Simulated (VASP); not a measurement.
# BN (P6_3mc) in VASP: a series of runs

The runs below take BN through elastic constants, vibrations by perturbation theory, with LDA.

All numbers are computed with VASP 6.6.1; they aren't measurements. Logs are shortened: lines on timing, memory, paths and dates and some standing lists are left out, and cuts for length are marked.

## (1) The cell of the first run

The structure is hexagonal, space group P6_3mc (No. 186). The conventional cell has a = 2.517 Å, b = 2.517 Å, c = 4.165 Å, α = 90.00°, β = 90.00°, γ = 120.00°. Within 2.1 Å of B (site symmetry 3m) lie 4 N at 1.54 to 1.56 Å. Within 2.1 Å of N (site symmetry 3m) lie 4 B at 1.54 to 1.56 Å.

## (2) Elastic constants, LDA

INCAR

```
SYSTEM = BN
PREC = Accurate
ENCUT = 600
EDIFF = 1E-8
ISMEAR = 0
SIGMA = 0.01
LREAL = .False.
LASPH = .True.
NELM = 80
ALGO = Normal
ISIF = 3
LWAVE = .False.
LCHARG = .False.
GGA = CA
IBRION = 6
NFREE = 2
POTIM = 0.015
NSW = 1
```

KPOINTS

```
Automatic mesh
0
Gamma
  12 12 6
  0 0 0
```

POSCAR

```
BN
1.0
    2.5169476407      0.0000000000      0.0000000000
   -1.2584738203      2.1797405969      0.0000000000
    0.0000000000      0.0000000000      4.1651012075
B N
2 2
Direct
    0.6666666667      0.3333333333      0.9996713841
    0.3333333333      0.6666666667      0.4996713841
    0.6666666667      0.3333333333      0.6253286159
    0.3333333333      0.6666666667      0.1253286159
```

Potentials or basis: VASP PAW LDA potentials, release 64 (B, N).

On the command line:

```bash
$ cat potpaw_LDA.64/B/POTCAR potpaw_LDA.64/N/POTCAR > POTCAR
$ mpirun -np 1 vasp_std > vasp.out
```

OUTCAR:

```text
SYSTEM = BN
   PREC = Accurate
   ENCUT = 600
   EDIFF = 1E-8
   ISMEAR = 0
   LREAL = .False.
   LASPH = .True.
   NELM = 80
   ISIF = 3
   GGA = CA
   IBRION = 6
   NFREE = 2
   POTIM = 0.015
   NSW = 1

 ion  position               nearest neighbor table
   1  0.667  0.333  1.000-   4 1.54   4 1.54   4 1.54   3 1.56
   2  0.333  0.667  0.500-   3 1.54   3 1.54   3 1.54   4 1.56
   3  0.667  0.333  0.625-   2 1.54   2 1.54   2 1.54   1 1.56
   4  0.333  0.667  0.125-   1 1.54   1 1.54   1 1.54   2 1.56

  LATTYP: Found a hexagonal cell.
 ALAT       =     2.5169476407
 C/A-ratio  =     1.6548223492

  Lattice vectors:

 A1 = (   2.5169476407,   0.0000000000,   0.0000000000)
 A2 = (  -1.2584738203,   2.1797405969,   0.0000000000)
 A3 = (   0.0000000000,   0.0000000000,   4.1651012075)

Analysis of symmetry for initial positions (statically):
=====================================================================
 Subroutine PRICEL returns:
 Original cell was already a primitive cell.

 Routine SETGRP: Setting up the symmetry group for a
 hexagonal supercell.

 Subroutine GETGRP returns: Found 12 space group operations
 (whereof  6 operations were pure point group operations)
 out of a pool of 24 trial point group operations.

The static configuration has the point symmetry C_3v.
 The point group associated with its full space group is C_6v.

Analysis of symmetry for dynamics (positions and initial velocities):
=====================================================================
 Subroutine PRICEL returns:
 Original cell was already a primitive cell.

 Routine SETGRP: Setting up the symmetry group for a
 hexagonal supercell.

 Subroutine GETGRP returns: Found 12 space group operations
 (whereof  6 operations were pure point group operations)
 out of a pool of 24 trial point group operations.

The dynamic configuration has the point symmetry C_3v.
 The point group associated with its full space group is C_6v.

 Subroutine INISYM returns: Found 12 space group operations
 (whereof  6 operations are pure point group operations),
 and found     1 'primitive' translations

----------------------------------------------------------------------------------------

                                     Primitive cell

  volume of cell :      22.8510

  direct lattice vectors                    reciprocal lattice vectors
     2.516947641  0.000000000  0.000000000     0.397306636  0.229385093  0.000000000
    -1.258473820  2.179740597  0.000000000     0.000000000  0.458770186  0.000000000
     0.000000000  0.000000000  4.165101208     0.000000000  0.000000000  0.240090204

  length of vectors
     2.516947641  2.516947641  4.165101208     0.458770186  0.458770186  0.240090204

  position of ions in fractional coordinates (direct lattice)
     0.666666667  0.333333333  0.999671384
     0.333333333  0.666666667  0.499671384
     0.666666667  0.333333333  0.625328616
     0.333333333  0.666666667  0.125328616

  ion indices of the primitive-cell ions
   primitive index   ion index
                 1           1
                 2           2
                 3           3
                 4           4

----------------------------------------------------------------------------------------

 KPOINTS: Automatic mesh

Automatic generation of k-mesh.
 Grid dimensions read from file:
 generate k-points for:   12   12    6

 Generating k-lattice:

  Cartesian coordinates                     Fractional coordinates (reciprocal lattice)
     0.033108886  0.019115424  0.000000000     0.083333333  0.000000000  0.000000000
     0.000000000  0.038230849  0.000000000     0.000000000  0.083333333  0.000000000
     0.000000000  0.000000000  0.040015034     0.000000000  0.000000000  0.166666667

  Length of vectors
     0.038230849  0.038230849  0.040015034

  Shift w.r.t. Gamma in fractional coordinates (k-lattice)
     0.000000000  0.000000000  0.000000000

 Subroutine IBZKPT returns following result:
[... 71 lines left out ...]
  Fermi-wavevector in a.u.,A,eV,Ry     =   1.453717  2.747127 28.753112  2.113294
  Thomas-Fermi vector in A             =   2.570951
   LORBIT       =      0    0 simple, 1 ext, 2 COOP (PROOUT), +10 PAW based schemes
   GGA     = CA    functional components
   LHFCALC =     F    Hartree Fock is set to
   AEXX    =    0.0000 exact exchange contribution
   IVDW    =     0    specifies the selected vdW correction
   LEPSILON=     F    determine dielectric tensor
   LRPA    =     F    only Hartree local field effects (RPA)
 finite differences with symmetry
 non-spin polarized calculation
 Gauss-broadening in eV      SIGMA  =   0.01
  energy-cutoff  :      600.00
  volume of cell :       22.85
 maximum number of plane-waves:       777
 NGX is ok and might be reduce to    20
   NGX =  9   NGY =  9   NGZ = 17

--------------------------------------- Ionic step        1  -------------------------------------------

 number of electron      16.0000002 magnetization

 Free energy of the ion-electron system (eV)
  ---------------------------------------------------
  ext. energy  EPLUGINS =         0.00000000
  ---------------------------------------------------
  free energy    TOTEN  =       -38.75771389 eV

  energy without entropy =      -38.75771389  energy(sigma->0) =      -38.75771389

------------------------ aborting loop because EDIFF is reached ----------------------------------------

  FORCE on cell =-STRESS in cart. coord.  units (eV):
  Direction    XX          YY          ZZ          XY          YZ          ZX
  --------------------------------------------------------------------------------------
  -------------------------------------------------------------------------------------
  Total        0.5368076      0.5368076      0.5313836      0.0000000      0.0000000     -0.0000000
  in kB       37.6378377     37.6378377     37.2575425      0.0000000      0.0000000     -0.0000000
  external PRESSURE =      37.5110726 kB  Pullay stress =       0.0000000 kB
[... 95 lines left out ...]
  FREE ENERGIE OF THE ION-ELECTRON SYSTEM (eV)
  ---------------------------------------------------
  free  energy   TOTEN  =       -38.7325817682 eV

  energy  without entropy=      -38.7325817682  energy(sigma->0) =      -38.73258177

[... ionic steps 4 to 18 ...]

--------------------------------------- Ionic step       19  -------------------------------------------

 number of electron      16.0000001 magnetization

------------------------ aborting loop because EDIFF is reached ----------------------------------------
[... 71 lines left out ...]
--------------------------------------- Ionic step       21  -------------------------------------------

 number of electron      16.0000001 magnetization

 Free energy of the ion-electron system (eV)
  ---------------------------------------------------
  ext. energy  EPLUGINS =         0.00000000
  ---------------------------------------------------
  free energy    TOTEN  =       -38.75325174 eV

  energy without entropy =      -38.75325174  energy(sigma->0) =      -38.75325174

 E-fermi :   8.0260     XC(G=0): -13.2571

 val. band max:        7.9436230915   @ k =   0.0000   0.0000   0.0000
 cond. band min:      12.9499543681   @ k =   0.3333   0.3333   0.0000
 fundamental gap:      5.0063312766
 Fermi energy:         8.0259983697

 k-point     1 :       0.0000    0.0000    0.0000
  band No.  band energies     occupation
      1     -12.6615      2.00000
      2      -8.2858      2.00000
      3      -3.2783      2.00000
      4       5.7578      2.00000
      5       5.7578      2.00000
      6       7.7588      2.00000
      7       7.9436      2.00000
      8       7.9436      2.00000
      9      16.3697      0.00000
     10      16.3697      0.00000
     11      16.5637      0.00000
     12      18.0016      0.00000
[... 331 lines left out ...]
 k-point    24 :       0.3333    0.0000    0.1667
  band No.  band energies     occupation
      1     -10.1274      2.00000
      2      -7.2040      2.00000
      3      -1.0777      2.00000
      4       0.4060      2.00000
      5       1.8883      2.00000
      6       3.4942      2.00000
      7       5.4311      2.00000
      8       5.9561      2.00000
      9      14.9059      0.00000
     10      16.3277      0.00000
     11      19.0574      0.00000
     12      19.1308      0.00000

 [... further k-points ...]
[... 5 lines left out ...]
  --------------------------------------------------------------------------------------
  -------------------------------------------------------------------------------------
  Total        0.5716995      0.5716995      0.5170223      0.0000000     -0.0000000     -0.0000000
  in kB       40.0842552     40.0842552     36.2506121      0.0000000     -0.0000000     -0.0000000
  external PRESSURE =      38.8063742 kB  Pullay stress =       0.0000000 kB
[... 19 lines left out ...]
  FREE ENERGIE OF THE ION-ELECTRON SYSTEM (eV)
  ---------------------------------------------------
  free  energy   TOTEN  =       -38.7532517432 eV

  energy  without entropy=      -38.7532517432  energy(sigma->0) =      -38.75325174

 INTERNAL STRAIN TENSORS FROM STRAINED CELLS
 ============================================

 INTERNAL STRAIN TENSOR FOR ION    1 for displacements in x,y,z  (eV/Angst):
          X           Y           Z          XY          YZ          ZX
  --------------------------------------------------------------------------------
  x     0.00000    -0.00000     0.00000     3.60870     0.00000     3.47910
  y     3.62581    -3.64928     0.00000    -0.00001     3.47526     0.00003
  z     2.13360     2.14012    -1.94364    -0.00006     0.00402     0.00005

 INTERNAL STRAIN TENSORS FROM DISPLACED ATOMS
 ============================================

 INTERNAL STRAIN TENSOR FOR ION    1 for displacements in x,y,z  (eV/Angst):
          X           Y           Z          XY          YZ          ZX
  --------------------------------------------------------------------------------
  x     0.00000    -0.00000    -0.00000     3.61413     0.00000     3.47654
  y     3.61413    -3.61413     0.00000    -0.00000     3.47654     0.00000
  z     2.12077     2.12077    -1.90144     0.00000     0.00000     0.00000

 INTERNAL STRAIN TENSOR FOR ION    4 for displacements in x,y,z  (eV/Angst):
          X           Y           Z          XY          YZ          ZX
  --------------------------------------------------------------------------------
  x    -0.00000     0.00000    -0.00000    -5.75740    -0.00000    -3.47824
  y    -5.75740     5.75740    -0.00000     0.00000    -3.47824    -0.00000
  z    -2.12011    -2.12011     1.89980    -0.00000     0.00000     0.00000

 Eigenvectors and eigenvalues of the dynamical matrix
 ----------------------------------------------------

   1 f  =   34.227052 THz   215.054913 2PiTHz 1141.691578 cm-1   141.551651 meV
             X         Y         Z           dx          dy          dz
      1.258474  0.726580  4.163732    -0.000000   -0.000000   -0.631645
     -0.000000  1.453160  2.081182    -0.000000   -0.000000    0.631645
      1.258474  0.726580  2.604557     0.000000    0.000000   -0.317844
     -0.000000  1.453160  0.522006     0.000000    0.000000    0.317844
[... 71 lines left out ...]
  12 f/i=    0.000656 THz     0.004120 2PiTHz    0.021873 cm-1     0.002712 meV
             X         Y         Z           dx          dy          dz
      1.258474  0.726580  4.163732    -0.000000    0.000000    0.466764
     -0.000000  1.453160  2.081182    -0.000000    0.000000    0.466764
      1.258474  0.726580  2.604557    -0.000000    0.000000    0.531161
     -0.000000  1.453160  0.522006    -0.000000    0.000000    0.531161

--------------------------------------------------------------------------------------------------------

 ELASTIC MODULI CONTR FROM IONIC RELAXATION (kBar)
 Direction    XX          YY          ZZ          XY          YZ          ZX
 --------------------------------------------------------------------------------
 XX        -193.2605    143.3068     22.3876     -0.0000      0.0000     -0.0000
 YY         143.3068   -193.2605     22.3876     -0.0000      0.0000      0.0000
 ZZ          22.3876     22.3876    -20.0667      0.0000     -0.0000      0.0000
 XY          -0.0000     -0.0000      0.0000   -168.2836      0.0000     -0.0000
 YZ           0.0000     -0.0000     -0.0000      0.0000    -63.2634     -0.0000
 ZX          -0.0000      0.0000      0.0000     -0.0000     -0.0000    -63.2634
 --------------------------------------------------------------------------------

 TOTAL ELASTIC MODULI (kBar)
 Direction    XX          YY          ZZ          XY          YZ          ZX
 --------------------------------------------------------------------------------
 XX       10063.2342   1532.1550    665.9813      0.0000      0.0000     -0.0000
 YY        1532.1550  10063.2342    665.9813      0.0000      0.0000      0.0000
 ZZ         665.9813    665.9813  11189.2912      0.0000     -0.0000      0.0000
 XY           0.0000      0.0000      0.0000   4265.5396      0.0000     -0.0000
 YZ           0.0000     -0.0000     -0.0000      0.0000   3484.7179      0.0000
 ZX          -0.0000      0.0000      0.0000     -0.0000      0.0000   3484.7179
 --------------------------------------------------------------------------------
```

It took 5.7 min on 1 thread of AMD EPYC 9R45 (Zen 5), shared host; peak memory 0.32 GiB.

What came out:

- Voigt bulk modulus: 415 GPa
- Highest phonon frequency at Γ, LO-TO splitting left out: 1142 cm⁻¹

Phonon frequencies in cm⁻¹ (negative: imaginary):
```csv
q point,frequencies
"(0.000, 0.000, 0.000)",0 0 0 477 477 997 997 998 1061 1093 1093 1142
```

Elastic tensor in Voigt notation (GPa, in the Cartesian axes of the cell as first typed):
```
1010  157   70    0    0    0
 157 1010   70    0    0    0
  70   70 1123    0    0    0
   0    0    0  348    0    0
   0    0    0    0  348    0
   0    0    0    0    0  427
```

Clamped-ion elastic tensor (GPa):
```
1029  143   68    0    0    0
 143 1029   68    0    0    0
  68   68 1125    0    0    0
   0    0    0  355    0    0
   0    0    0    0  355    0
   0    0    0    0    0  443
```

On the elastic constants: the cell is under a pressure of 3.8 GPa, the mean of the first three numbers on OUTCAR's first "in kB" line. With IBRION = 6, VASP's tables follow a convention in which the nine constants of the upper-left block (C11, C12, …, C33) lack the cell's pressure, while stability, moduli and sound speeds follow from the slopes of stress against strain, which include it. So 3.8 GPa was added to those nine, and the others, such as C44, are unchanged. That makes C11 1010 GPa in place of 1006, and the Voigt bulk modulus 415 GPa in place of 412. The table in the OUTCAR excerpt is as VASP printed it.

Caveat: the cell is under stress, which shifts elastic constants.

(Part 1 of 2 ends here.)
